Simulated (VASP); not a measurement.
# Si2Ge2Ir (I4/mmm) in VASP: notebook, part 2 of 2

VASP 6.6.1. The steps go on from the part before.

## Step 5: Single point, PBE

This run uses another cell than the first one, of 16.92 Å³/atom.

Input file INCAR:

```
PREC     = Accurate       # precision mode
ENCUT    = 500            # plane-wave cutoff, eV
EDIFF    = 1E-6           # SCF threshold, eV
ISMEAR   = 0              # smearing method
SIGMA    = 0.2            # smearing width, eV
LREAL    = False          # projectors in reciprocal space
LASPH    = True           # aspherical terms in the spheres
NELM     = 120            # most SCF steps
ALGO     = Normal         # electronic algorithm
ISIF     = 2              # what is computed and relaxed
LWAVE    = False          # write WAVECAR
LCHARG   = False          # write CHGCAR
GGA      = PE             # functional
NBANDS   = 30             # bands
GGA_COMPAT= False
```

Input file KPOINTS:

```
regular mesh
0
Gamma
  6 6 6
```

Input file POSCAR:

```
Si2Ge2Ir
1.0
   -1.6467258576      1.6467258576      7.8013904351
    1.6467258576     -1.6467258576      7.8013904351
    1.6467258576      1.6467258576     -7.8013904351
Si Ge Ir
2 2 1
Direct
    0.7500000000      0.2500000000      0.5000000000
    0.2500000000      0.7500000000      0.5000000000
    0.4084328132      0.4084328132      0.0000000000
    0.5915671868      0.5915671868      0.0000000000
    0.0000000000      0.0000000000      0.0000000000
```

Potentials or basis: VASP PAW PBE potentials, release 64 (Si, Ge_d, Ir).

On the command line:

```bash
cat potpaw_PBE.64/Si/POTCAR potpaw_PBE.64/Ge_d/POTCAR potpaw_PBE.64/Ir/POTCAR > POTCAR
mpirun -np 1 vasp_std > vasp.out
```

OUTCAR:

```text
PREC = Accurate
   ENCUT = 500
   EDIFF = 1E-6
   ISMEAR = 0
   LREAL = False
   LASPH = True
   NELM = 120
   ISIF = 2
   GGA = PE

 ion  position               nearest neighbor table
   1  0.750  0.250  0.500-   2 2.33   2 2.33   2 2.33   2 2.33   3 2.97   4 2.97   4 2.97   3 2.97

   2  0.250  0.750  0.500-   1 2.33   1 2.33   1 2.33   1 2.33   4 2.97   3 2.97   4 2.97   3 2.97

   3  0.408  0.408  0.000-   5 2.73   5 2.73   5 2.73   5 2.73   4 2.86   2 2.97   1 2.97   1 2.97
                             2 2.97
   4  0.592  0.592  0.000-   5 2.73   5 2.73   5 2.73   5 2.73   3 2.86   1 2.97   2 2.97   2 2.97
                             1 2.97
   5  0.000  0.000  0.000-   4 2.73   4 2.73   3 2.73   4 2.73   3 2.73   3 2.73   4 2.73   3 2.73

  LATTYP: Found a body centered tetragonal cell.
 ALAT       =     3.2934517152
 C/A-ratio  =     4.7375162047

  Lattice vectors:

 A1 = (  -1.6467258576,   1.6467258576,   7.8013904351)
 A2 = (   1.6467258576,  -1.6467258576,   7.8013904351)
 A3 = (   1.6467258576,   1.6467258576,  -7.8013904351)

Analysis of symmetry for initial positions (statically):
=====================================================================
 Subroutine PRICEL returns:
 Original cell was already a primitive cell.

 Routine SETGRP: Setting up the symmetry group for a
 body centered tetragonal supercell.

 Subroutine GETGRP returns: Found 16 space group operations
 (whereof 16 operations were pure point group operations)
 out of a pool of 16 trial point group operations.

The static configuration has the point symmetry D_4h.

Analysis of symmetry for dynamics (positions and initial velocities):
=====================================================================
 Subroutine PRICEL returns:
 Original cell was already a primitive cell.

 Routine SETGRP: Setting up the symmetry group for a
 body centered tetragonal supercell.

 Subroutine GETGRP returns: Found 16 space group operations
 (whereof 16 operations were pure point group operations)
 out of a pool of 16 trial point group operations.

The dynamic configuration has the point symmetry D_4h.

 Subroutine INISYM returns: Found 16 space group operations
 (whereof 16 operations are pure point group operations),
 and found     1 'primitive' translations

----------------------------------------------------------------------------------------

                                     Primitive cell

  volume of cell :      84.6203

  direct lattice vectors                    reciprocal lattice vectors
    -1.646725858  1.646725858  7.801390435     0.000000000  0.303632810  0.064091139
     1.646725858 -1.646725858  7.801390435     0.303632810  0.000000000  0.064091139
     1.646725858  1.646725858 -7.801390435     0.303632810  0.303632810  0.000000000

  length of vectors
     8.141566484  8.141566484  8.141566484     0.310323311  0.310323311  0.429401638

  position of ions in fractional coordinates (direct lattice)
     0.750000000  0.250000000  0.500000000
     0.250000000  0.750000000  0.500000000
     0.408432813  0.408432813  0.000000000
     0.591567187  0.591567187  0.000000000
     0.000000000  0.000000000  0.000000000

  ion indices of the primitive-cell ions
   primitive index   ion index
[... 31 lines left out ...]

 Following reciprocal coordinates:
            Coordinates               Weight
  0.000000  0.000000  0.000000      1.000000
  0.166667  0.000000  0.000000      8.000000
  0.333333 -0.000000  0.000000      8.000000
  0.500000 -0.000000  0.000000      4.000000
  0.166667  0.166667  0.000000      8.000000
  0.333333  0.166667  0.000000     16.000000
[... 16 lines left out ...]
 -0.333333 -0.333333  0.166667      8.000000
 -0.166667 -0.333333  0.166667      8.000000
 [... further k-points ...]
   k-points           NKPTS =     30   k-points in BZ     NKDIM =     30   number of bands    NBANDS=     30
   number of dos      NEDOS =    301   number of ions     NIONS =      5
   total plane-waves  NPLWV = 216000
   dimension x,y,z NGX =    60 NGY =   60 NGZ =   60
   dimension x,y,z NGXF=   120 NGYF=  120 NGZF=  120
   ions per type =               2   2   1
   NGX,Y,Z   is equivalent  to a cutoff of  12.25, 12.25, 12.25 a.u.
   NGXF,Y,Z  is equivalent  to a cutoff of  24.50, 24.50, 24.50 a.u.
 SYSTEM =  unknown system
   PREC   = accura    normal or accurate (medium, high low for compatibility)
   ISTART =      0    job   : 0-new  1-cont  2-samecut
   ICHARG =      2    charge: 1-file 2-atom 10-const
   ISPIN  =      1    spin polarized calculation?
   LNONCOLLINEAR =      F non collinear calculations
   LSORBIT =      F    spin-orbit coupling
   LASPH  =      T    aspherical Exc in radial PAW
   ENCUT  =  500.0 eV  36.75 Ry    6.06 a.u.  14.84 14.84 14.84*2*pi/ulx,y,z
   NELM   =    120;   NELMIN=  2; NELMDL= -5     # of ELM steps
   EDIFF  = 0.1E-05   stopping-criterion for ELM
   LREAL  =      F    real-space projection
   EDIFFG = 0.1E-04   stopping-criterion for IOM
   NSW    =      0    number of steps for IOM
   IBRION =     -1    ionic relax: 0-MD 1-quasi-New 2-CG
   NFREE  =      0    steps in history (QN), initial steepest desc. (CG)
   ISIF   =      2    stress and relaxation
   ISYM   =      2    0-nonsym 1-usesym 2-fastsym
   POTIM  = 0.5000    time-step for ionic-motion
   TEBEG  =    0.0;   TEEND  =   0.0 temperature during run
   PSTRESS=    0.0 pullay stress
   NELECT =      45.0000    total number of electrons
   NUPDOWN=      -1.0000    fix difference up-down
   EMIN   =  10.00;   EMAX   =-10.00  energy-range for DOS
   EFERMI =   0.00;   METHOD = LEGACY
   ISMEAR =     0;   SIGMA  =   0.20  broadening in eV -4-tet -1-fermi 0-gaus
   EFERMI_NEDOS =   21; number of points for ismear=-14 and -15
   IALGO  =     38    algorithm
   IMIX   =      4    mixing-type and parameters
     AMIX     =   0.40;   BMIX     =  1.00
     AMIX_MAG =   1.60;   BMIX_MAG =  1.00
  volume/ion in A,a.u.               =      16.92       114.21
  Fermi-wavevector in a.u.,A,eV,Ry     =   1.326338  2.506415 23.934986  1.759172
  Thomas-Fermi vector in A             =   2.455732
   LORBIT       =      0    0 simple, 1 ext, 2 COOP (PROOUT), +10 PAW based schemes
   GGA     = PE    functional components
   LHFCALC =     F    Hartree Fock is set to
   AEXX    =    0.0000 exact exchange contribution
   IVDW    =     0    specifies the selected vdW correction
   LEPSILON=     F    determine dielectric tensor
   LRPA    =     F    only Hartree local field effects (RPA)
 non-spin polarized calculation
 Gauss-broadening in eV      SIGMA  =   0.20
  energy-cutoff  :      500.00
  volume of cell :       84.62
 maximum number of plane-waves:      2178
   NGX = 29   NGY = 29   NGZ = 29

 number of electron      45.0000015 magnetization

 Free energy of the ion-electron system (eV)
  ---------------------------------------------------
  ext. energy  EPLUGINS =         0.00000000
  ---------------------------------------------------
  free energy    TOTEN  =       -27.07332649 eV

  energy without entropy =      -27.00874548  energy(sigma->0) =      -27.04103599

 E-fermi :   7.6229     XC(G=0): -11.4192

 val. band max:        7.5458433144   @ k =  -0.1667   0.1667   0.1667
 cond. band min:       7.6472421237   @ k =   0.3333   0.1667   0.0000
 fundamental gap:      0.1013988093
 Fermi energy:         7.6228672533

 k-point     1 :       0.0000    0.0000    0.0000
  band No.  band energies     occupation
      1     -17.0595      2.00000
      2     -17.0234      2.00000
      3     -17.0181      2.00000
      4     -17.0170      2.00000
      5     -17.0170      2.00000
      6     -16.9938      2.00000
[... 781 lines left out ...]
     29      12.9395      0.00000
     30      13.8108      0.00000

 [... further k-points ...]

------------------------ aborting loop because EDIFF is reached ----------------------------------------

  FORCE on cell =-STRESS in cart. coord.  units (eV):
  Direction    XX          YY          ZZ          XY          YZ          ZX
  --------------------------------------------------------------------------------------
  -------------------------------------------------------------------------------------
  Total        0.0015914      0.0015914      0.0442538      0.0000000     -0.0000000      0.0000000
  in kB        0.0301305      0.0301305      0.8378894      0.0000000     -0.0000000      0.0000000
  external PRESSURE =       0.2993834 kB  Pullay stress =       0.0000000 kB

 VOLUME and BASIS-vectors are now :
 -----------------------------------------------------------------------------
  energy-cutoff  :      500.00
  volume of cell :       84.62
      direct lattice vectors                 reciprocal lattice vectors
    -1.646725858  1.646725858  7.801390435     0.000000000  0.303632810  0.064091139
     1.646725858 -1.646725858  7.801390435     0.303632810  0.000000000  0.064091139
     1.646725858  1.646725858 -7.801390435     0.303632810  0.303632810  0.000000000

 POSITION                                       TOTAL-FORCE (eV/Angst)
 -----------------------------------------------------------------------------------
      0.00000      1.64673      3.90070        -0.000000     -0.000000     -0.000000
      1.64673      0.00000      3.90070        -0.000000     -0.000000      0.000000
      0.00000      0.00000      6.37269         0.000000      0.000000     -0.015575
      0.00000      0.00000      9.23009        -0.000000     -0.000000      0.015575
      0.00000      0.00000      0.00000        -0.000000     -0.000000      0.000000
 -----------------------------------------------------------------------------------
    total drift:                               -0.000000      0.000000     -0.000000

  FREE ENERGIE OF THE ION-ELECTRON SYSTEM (eV)
  ---------------------------------------------------
  free  energy   TOTEN  =       -27.0733264863 eV

  energy  without entropy=      -27.0087454841  energy(sigma->0) =      -27.04103599
```

It took 7.6 min on 1 thread of Intel Xeon 8259CL, shared host; peak memory 0.53 GiB.

What came out:

```yaml
Free_energy: -27.0733 eV
Pressure: 0.0 GPa
Largest_force: 0.016 eV/Å
Band_gap_on_the_k_mesh: zero (an odd number of electrons rules out a gap without spin polarisation)
```

Forces in eV/Å, atoms in the order of the input:
```
Si   0.000  0.000  0.000
Si   0.000  0.000  0.000
Ge   0.000  0.000 -0.016
Ge   0.000  0.000  0.016
Ir   0.000  0.000  0.000
```

Caveat: spin-orbit coupling is left out, which moves the levels of the heavy elements.

## Step 6: The runs side by side

```tsv
cell	k mesh	gap on the mesh (eV)	pressure (GPa)	largest force (eV/Å)
a = 5.021 Å, angles 119.1, 119.1, 91.5°, 5 atoms, atomic positions A	4 × 4 × 4	none	0.0	0.04
a = 6.189 Å, angles 135.4, 135.4, 64.9°, 5 atoms, atomic positions B	5 × 5 × 5	none	0.2	-
a = 8.404 Å, angles 158.2, 158.2, 31.0°, 5 atoms, atomic positions C	6 × 6 × 6	none	0.0	0.06
a = 8.142 Å, angles 156.7, 156.7, 33.2°, 5 atoms, atomic positions D	6 × 6 × 6	none	0.0	0.02
```

Alike in all rows: task single point; level PBE; potentials or basis VASP PAW PBE potentials, release 64 (Si, Ge_d, Ir); no spin polarisation; cutoff (eV) 500; smearing gaussian 0.2 eV.

Caveats: some runs use coarse meshes; spin-orbit coupling is left out, which moves the levels of the heavy elements.

Total energies depend on the potentials used, so only differences within one code and one set of settings carry meaning.
